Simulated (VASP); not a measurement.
Set up this calculation in VASP 6.6.1, as the native input.

```
Task                   : single point
Functional             : PBE
Potentials or basis    : VASP PAW PBE potentials, release 64 (Ca_sv, C, O)
Cutoff                 : 520 eV
k mesh                 : 6 × 6 × 1
Occupations            : gaussian, width 0.1 eV
Spin                   : no spin polarisation
Dipole correction      : yes
Further INCAR settings : ALGO = Normal; EDIFF = 1e-07; NBANDS = 56
```

The structure of Ca8CO lies in POSCAR:

```
Ca8CO
1.0
    7.8132359319      0.0000000000      0.0000000000
   -3.9066179659      6.7664608028      0.0000000000
    0.0000000000      0.0000000000     21.1477493937
Ca C O
8 1 1
Direct
    0.3333333333      0.1666666667      0.1891454228
    0.3333333333      0.6666666667      0.1891454228
    0.8333333333      0.1666666667      0.1891454228
    0.8333333333      0.6666666667      0.1891454228
    0.1666666667      0.3333333333      0.3308980669
    0.1666666667      0.8333333333      0.3308980669
    0.6666666667      0.3333333333      0.3308980669
    0.6666666667      0.8333333333      0.3308980669
    0.5000000000      0.0000000000      0.4372923672
    0.5000000000      0.0000000000      0.4916716763
```

One way to write it, as run:

INCAR

```
SYSTEM = Ca8CO
PREC     = Accurate       ! precision mode
ENCUT    = 520            ! plane-wave cutoff, eV
EDIFF    = 1E-7           ! SCF threshold, eV
ISMEAR   = 0              ! smearing method
SIGMA    = 0.1            ! smearing width, eV
LREAL    = .False.        ! projectors in reciprocal space
LASPH    = .True.         ! aspherical terms in the spheres
NELM     = 100            ! most SCF steps
ALGO     = Normal         ! electronic algorithm
ISIF     = 2              ! what is computed and relaxed
LWAVE    = .False.        ! write WAVECAR
LCHARG   = .True.         ! write CHGCAR
LDIPOL   = .True.       
IDIPOL   = 3            
DIPOL    = 0.5 0.5 0.301
GGA      = PE             ! functional
LELF     = .True.         ! ELF
LVHAR    = .True.       
LVACPOTAV= .True.       
NBANDS   = 56             ! bands
```

KPOINTS

```
regular mesh
0
Gamma
  6 6 1
  0 0 0
```

Potentials or basis: VASP PAW PBE potentials, release 64 (Ca_sv, C, O).

Run with:

```console
$ cat potpaw_PBE.64/Ca_sv/POTCAR potpaw_PBE.64/C/POTCAR potpaw_PBE.64/O/POTCAR > POTCAR
$ mpirun -np 1 vasp_std > vasp.out
```

Results of the run:

The largest force is 2.394 eV/Å. The band gap on the k mesh is zero (bands 45 and 46 overlap by 0.12 eV).

It took 49 min on 1 thread of Intel Xeon 8259CL, with other jobs on the host, peak memory 1.2 GiB.
